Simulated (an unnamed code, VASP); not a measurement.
Se: VASP beside the unnamed code

File POSCAR:

```
Se
1.0
   14.0000000000      0.0000000000      0.0000000000
    0.0000000000     14.4000000000      0.0000000000
    0.0000000000      0.0000000000     14.8000000000
Se
1
Direct
    0.5000000000      0.5000000000      0.5000000000
```

The input INCAR.step1:

```
SYSTEM = Se
PREC     = Accurate       ! precision mode
ENCUT    = 520            ! plane-wave cutoff, eV
EDIFF    = 1E-5           ! SCF threshold, eV
ISMEAR   = -1             ! smearing method
SIGMA    = 0.01           ! smearing width, eV
LREAL    = .FALSE.        ! projectors in reciprocal space
LASPH    = .TRUE.         ! aspherical terms in the spheres
NELM     = 150            ! most SCF steps
ALGO     = Normal         ! electronic algorithm
ISIF     = 2              ! what is computed and relaxed
LWAVE    = .TRUE.         ! write WAVECAR
ISPIN    = 2              ! spin polarisation
MAGMOM   = 2              ! initial moments
LORBIT   = 11             ! projections on sites
GGA      = PE             ! functional
ISYM     = 0            
NBANDS   = 13             ! bands
```

File INCAR.step2:

```
SYSTEM = Se
PREC     = Accurate       ! precision mode
ENCUT    = 520            ! plane-wave cutoff, eV
EDIFF    = 1E-6           ! SCF threshold, eV
ISMEAR   = -1             ! smearing method
SIGMA    = 0.01           ! smearing width, eV
LREAL    = .FALSE.        ! projectors in reciprocal space
LASPH    = .TRUE.         ! aspherical terms in the spheres
NELM     = 150            ! most SCF steps
ALGO     = Normal         ! electronic algorithm
ISIF     = 2              ! what is computed and relaxed
LWAVE    = .FALSE.        ! write WAVECAR
LCHARG   = .TRUE.         ! write CHGCAR
ISPIN    = 2              ! spin polarisation
MAGMOM   = 2              ! initial moments
LORBIT   = 11             ! projections on sites
GGA      = PE             ! functional
LHFCALC  = .TRUE.         ! exact exchange
AEXX     = 0.25           ! exact-exchange fraction
PRECFOCK = Normal       
LELF     = .TRUE.         ! ELF
LVHAR    = .TRUE.       
ISTART   = 1            
ISYM     = 0            
NBANDS   = 13             ! bands
```

Contents of KPOINTS:

```
Automatic mesh
0
G
  1 1 1
  0 0 0
```

Input for the unnamed code:

```yaml
crystal:
  lattice:
    - [14.0, 0.0, 0.0]
    - [0.0, 14.4, 0.0]
    - [0.0, 0.0, 14.8]
  atoms:
    - { symbol: Se, position: [0.5, 0.5, 0.5], spin: 2.0 }
  symmetry: { detect: false, time_reversal: true }
hamiltonian:
  xc: pbe0
  pseudopotentials:
    kind: paw
    paw:
      Se: "pseudopotentials/Se.paw"
basis:
  ecutwfc: 420
  fft_grid_basis: typed
kpoints:
  mp_grid: { grid: [1, 1, 1], shift: [0, 0, 0] }
magnetization:
  spin_polarized: true
scf:
  occupations: { method: fermi_dirac, width: 0.01 }
```

Alike in both runs: task single point; functional PBE0; k mesh 1 × 1 × 1; occupations fermi-dirac, width 0.01 eV; collinear spin.

|  | VASP | unnamed code |
| --- | --- | --- |
| version | VASP 6.6.1 | unnamed code |
| potentials or method | VASP PAW PBE potentials, release 64 (Se) | plane waves (420 eV) with PAW, scalar-relativistic |
| plane-wave cutoff (eV) | 520 | 420 |
| valence electrons in the cell | 6 | 16 |

The unnamed code gave:

| Item | Value |
| --- | --- |
| gap on the k mesh at the Fermi level (eV) | 2.66 |
| net moment per atom (μB) | 2.00 |
| size of the moment on the site where the two differ most (μB) | 2.00 |

Estimate VASP's values.

gap on the k mesh at the Fermi level (eV): 2.68; net moment per atom (μB): 2.00; size of the moment on the site where the two differ most (μB): 1.13.

Site moments also hang on the region over which each program counts them. VASP's potentials hold 6 valence electrons a cell and the unnamed code's 16, so a difference there can come from the potentials and not from the codes. The unnamed code's warnings: stability check not made.

How long it took:

- unnamed code: 16 s of wall time on 4 threads of an Arm Neoverse V1, started by `dft run input.yaml --threads 4 --pin off --max-ram 10240MiB --backend cpu --events-out ev --progress --plain --runs-dir out`.

Each run was timed once on a host shared with other jobs, which can slow it. A run may also have computed things that aren't shown. The unnamed code was a development build.
